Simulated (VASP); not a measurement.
A run of VASP 6.6.1 is set up as follows.

File INCAR:

```
  ALGO = Normal
  EDIFF = 1E-6
  ENCUT = 840
  GGA = PE
  GGA_COMPAT = False
  ISIF = 2
  ISMEAR = -1
  LASPH = True
  LCHARG = True
  LELF = True
  LREAL = False
  LVHAR = True
  LWAVE = False
  NBANDS = 24
  NELM = 120
  PREC = Accurate
  SIGMA = 0.08
```

File KPOINTS:

```
k-points
0
Gamma
  12 12 7
```

POSCAR

```
MgO
1.0
    3.1979144443      0.0000000000      0.0000000000
   -1.5989572222      2.7694751478      0.0000000000
    0.0000000000      0.0000000000      3.8750660067
Mg O
2 2
Direct
    0.3333333333      0.6666666667     -0.0619999431
    0.6666666667      0.3333333333      0.4380000569
    0.3333333333      0.6666666667      0.4379999431
    0.6666666667      0.3333333333      0.9379999431
```

Potentials or basis: VASP PAW PBE potentials, release 64 (Mg_sv, O).

Command:

```sh
$ cat potpaw_PBE.64/Mg_sv/POTCAR potpaw_PBE.64/O/POTCAR > POTCAR
$ mpirun -np 1 vasp_std > vasp.out
```

(1) What does it give for the pressure?

(2) Estimate the band gap on the k mesh.

## Answers

(1) 62.6 GPa.

(2) 4.78 eV.

Caveat: the cell stands under pressure.

Run time: the PBE single point behind this (4 atoms in its input) took 54 s (wall time) on one MPI rank of AMD EPYC 9R45 (Zen 5). The host was shared with other jobs.
